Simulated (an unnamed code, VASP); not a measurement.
**One calculation of Mg5Se2, two programs**

The input INCAR:

```
ALGO     = Normal         # electronic algorithm
EDIFF    = 1E-7           # SCF threshold, eV
EDIFFG   = -0.025         # ionic threshold
ENCUT    = 600            # plane-wave cutoff, eV
GGA      = PE             # functional
IBRION   = 2              # ionic algorithm
ISIF     = 3              # what is computed and relaxed
ISMEAR   = 0              # smearing method
LASPH    = True           # aspherical terms in the spheres
LCHARG   = False          # write CHGCAR
LREAL    = False          # projectors in reciprocal space
LWAVE    = False          # write WAVECAR
NELM     = 80             # most SCF steps
NSW      = 80             # ionic steps
PREC     = Accurate       # precision mode
SIGMA    = 0.2            # smearing width, eV
```

Contents of KPOINTS:

```
k-points
0
Gamma
  6 6 2
```

POSCAR

```
Mg5Se2
1.0
    3.7262100947     -0.0239221490     -0.0081377912
   -1.8838222361      3.2040973414     -0.0779601823
   -0.0303934389     -0.3537614446     13.8491728375
Mg Se
5 2
Direct
    0.9843742817     -0.0030673997     -0.0000879341
    0.6790764983      0.3617043507      0.2314291602
    0.3177048511      0.6557465162      0.7663772887
    0.6925433589      0.3651628476      0.5834251870
    0.3134262687      0.6513497051      0.4158220305
    0.6657056191      0.3165717484      0.8835700980
    0.3471691222      0.6525322318      0.1194641697
```

Input for the unnamed code:

```yaml
crystal:
  lattice:
    - [3.7262100947, -0.023922149, -0.0081377912]
    - [-1.8838222361, 3.2040973414, -0.0779601823]
    - [-0.0303934389, -0.3537614446, 13.8491728375]
  atoms:
    - { symbol: Mg, position: [0.9843742817, -0.0030673997, -8.79341e-05] }
    - { symbol: Mg, position: [0.6790764983, 0.3617043507, 0.2314291602] }
    - { symbol: Mg, position: [0.3177048511, 0.6557465162, 0.7663772887] }
    - { symbol: Mg, position: [0.6925433589, 0.3651628476, 0.583425187] }
    - { symbol: Mg, position: [0.3134262687, 0.6513497051, 0.4158220305] }
    - { symbol: Se, position: [0.6657056191, 0.3165717484, 0.883570098] }
    - { symbol: Se, position: [0.3471691222, 0.6525322318, 0.1194641697] }
basis:
  ecutwfc: 420
kpoints:
  mp_grid: { grid: [6, 6, 2] }
hamiltonian:
  xc: pbe
scf:
  occupations: { method: gaussian, width: 0.2 }
  lower_state_search: "off"
output:
  forces: true
  stress: true
  eigenvalues: true
relax:
  adjacent_minimum: "off"
  f_tol: 0.025
  max_steps: 60
  cell: { stress_tol: 0.25 }
```

Change from the starting cell: cell x1, atoms moved at random (sigma 0.05 Å) and cell strained at random (1.5 %), then relaxed without symmetry.

Alike in both runs: task relaxation of cell and atoms; functional PBE; k mesh 6 × 6 × 2; occupations gaussian, width 0.2 eV; no spin polarisation.

|  | VASP | unnamed code |
| --- | --- | --- |
| version | VASP 6.6.1 | unnamed code |
| potentials or method | VASP PAW PBE potentials, release 64 (Mg, Se) | scalar-relativistic, plane waves, PAW |
| plane-wave cutoff (eV) | 600 | 420 |
| valence electrons in the cell | 22 | 82 |

```tsv
	VASP	unnamed code	unnamed code less VASP
gap on the k mesh at the Fermi level, each at its own relaxed structure (eV)	none	none	-
relaxed volume (Å³/atom)	23.81	23.83	+0.023
relaxed length of the cell vector where the two differ most in proportion (Å)	13.752	13.775	+0.0230
```

A gap of «none» marks a metal or a gap that the smearing closes. VASP's potentials hold 22 valence electrons a cell and the unnamed code's 82, so a difference there can come from the potentials and not from the codes.

Run times:

|  | unnamed code | VASP |
| --- | --- | --- |
| wall time | 96 s | not given |
| run on | 1 thread | 1 core |
| processor | Intel Xeon 6975P-C (Granite Rapids) | AMD EPYC 7R13 (Zen 3) |
| launch command | `dft run input.yaml --threads 1 --pin off --max-ram 2560MiB --backend cpu --events-out ev --progress --plain --runs-dir out` | `mpirun -np 1 vasp_std > vasp.out` |

Each time is that of a single run on a host shared with other jobs, which can slow it. The unnamed code's time covers its whole relaxation, of 7 steps. The unnamed code was a development build.
